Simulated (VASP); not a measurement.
Here is a VASP 6.6.1 calculation.

INCAR

```
PREC = Accurate
ENCUT = 520
EDIFF = 1E-6
ISMEAR = 0
SIGMA = 0.02
LREAL = False
LASPH = True
NELM = 150
ALGO = Normal
ISIF = 2
LWAVE = False
LCHARG = True
MAGMOM = 0 0 0 0 0 0 0 0 0 0 0 0
LORBIT = 11
LSORBIT = True
GGA_COMPAT = False
LORBMOM = True
LDIPOL = True
IDIPOL = 3
DIPOL = 0.5 0.5 0.500
GGA = PE
IVDW = 12
LVHAR = True
LVACPOTAV = True
NBANDS = 54
```

The input KPOINTS:

```
Automatic mesh
0
Gamma
  6 6 1
```

File POSCAR:

```
PbO
1.0
    3.6129348358      0.0000000000      0.0000000000
    0.0000000000      3.5412690411      0.0000000000
    0.0000000000      0.0000000000     30.0000000000
Pb O
2 2
Direct
    0.0721710159      0.2500000000      0.5461404307
    0.5721710159      0.7500000000      0.4538595693
    0.4878289841      0.7500000000      0.5279690751
   -0.0121710159      0.2500000000      0.4720309249
```

Potentials or basis: VASP PAW PBE potentials, release 64 (Pb_d, O).

Command:

```console
$ cat potpaw_PBE.64/Pb_d/POTCAR potpaw_PBE.64/O/POTCAR > POTCAR
$ mpirun -np 1 vasp_ncl > vasp.out
```

Task: Predict the net moment.

Result: 0.00 μB per cell.

Task: Predict the dispersion energy per atom.

Result: -0.167 eV.

Task: Estimate the largest force.

Result: 0.038 eV/Å.

Forces in eV/Å, atoms in the order of the input:
```
Pb   0.011  0.000  0.017
Pb   0.011  0.000 -0.017
O   -0.011  0.000 -0.036
O   -0.011  0.000  0.036
```

Time and hardware: the PBE+D3(BJ) single point with spin-orbit coupling behind this (4 atoms in its input) took 28 min of wall time on one MPI rank of Intel Xeon Platinum 8488C (Sapphire Rapids). The host was shared with other jobs, which can slow a run.
